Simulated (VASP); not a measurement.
Set up this calculation in VASP 6.6.1, as the native input.

```
Task                   : single point
Functional             : PBE
Potentials or basis    : VASP PAW PBE potentials, release 64 (Hg, Te)
Cutoff                 : 500 eV
k mesh                 : 6 × 6 × 6
Occupations            : fermi-dirac, width 0.02 eV
Spin                   : no spin polarisation
Dipole correction      : no
Further INCAR settings : ALGO = Normal; EDIFF = 1e-06; NBANDS = 16
```

The structure of HgTe lies in POSCAR:

```
HgTe
1.0
    0.0000000000      3.3268548806      3.3268548806
    3.3268548806      0.0000000000      3.3268548806
    3.3268548806      3.3268548806      0.0000000000
Hg Te
1 1
Direct
    0.0000000000      0.0000000000      0.0000000000
    0.2500000000      0.2500000000      0.2500000000
```

One way to write it, as run:

INCAR

```
ALGO = Normal
EDIFF = 1E-6
ENCUT = 500
GGA = PE
GGA_COMPAT = False
ISIF = 2
ISMEAR = -1
LASPH = True
LCHARG = True
LELF = True
LREAL = False
LVHAR = True
LWAVE = False
NBANDS = 16
NELM = 120
PREC = Accurate
SIGMA = 0.02
```

KPOINTS

```
k-points
0
Gamma
  6 6 6
```

Potentials or basis: VASP PAW PBE potentials, release 64 (Hg, Te).

Command:

```console
$ cat potpaw_PBE.64/Hg/POTCAR potpaw_PBE.64/Te/POTCAR > POTCAR
$ mpirun -np 1 vasp_std > vasp.out
```

It gave:

The pressure is 0.1 GPa and the band gap on the k mesh is zero (filled and empty bands touch).

Caveat: semilocal functionals underestimate gaps, and a narrow one can read as zero; spin-orbit coupling is left out, which moves the levels of the heavy elements.

Wall time 22 s on 1 thread of Intel Xeon 8481C, on a shared host, peak memory 0.21 GiB.
